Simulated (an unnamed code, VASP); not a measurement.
# One calculation of Ca2Al2O, two programs

```
CELL_PARAMETERS angstrom
4.09123 0.00000 0.00000
0.00000 4.09123 0.00000
0.00000 0.00000 6.05191
ATOMIC_POSITIONS crystal
Ca 0.50000 0.00000 0.28884
Ca 0.00000 0.50000 0.28884
Al 0.50000 0.00000 0.79513
Al 0.00000 0.50000 0.79513
O 0.50000 0.50000 0.20648
```

Alike in both runs: task single point; functional PBE; k mesh 4 × 4 × 4; occupations gaussian, width 0.1 eV; no spin polarisation.

|  | VASP | unnamed code |
| --- | --- | --- |
| version | VASP 6.6.1 | unnamed code |
| potentials or method | VASP PAW PBE potentials, release 64 (Ca_sv, Al, O) | scalar-relativistic, plane waves, PAW |
| plane-wave cutoff (eV) | 520 | 420 |
| valence electrons in the cell | 32 | 32 |

```tsv
	VASP	unnamed code	unnamed code less VASP
gap on the k mesh at the Fermi level (eV)	none	none	-
pressure (GPa)	11.0	10.6	-0.38
traceless stress, the component that is largest in VASP (GPa)	-2.63	-2.32	+0.309
rms of the force components (eV/Å)	0.231	0.214	-0.0171
```

Atom by atom the forces differ by 0.026 eV/Å (rms over components). A gap of «none» marks a metal or a gap that the smearing closes.

The k mesh is coarse, so the values compare programs but aren't converged.

Cost of the runs:

- unnamed code: 7.5 s of wall time on 1 thread of an Intel Xeon at 2.5 GHz (Skylake/Cascade Lake), started by `dft run input.yaml --threads 1 --pin off --max-ram 2560MiB --backend cpu --events-out ev --progress --plain --runs-dir out`.

Each time is that of a single run on a shared host, so it is rough. A time includes anything else that the run computed. The unnamed code was a development build.
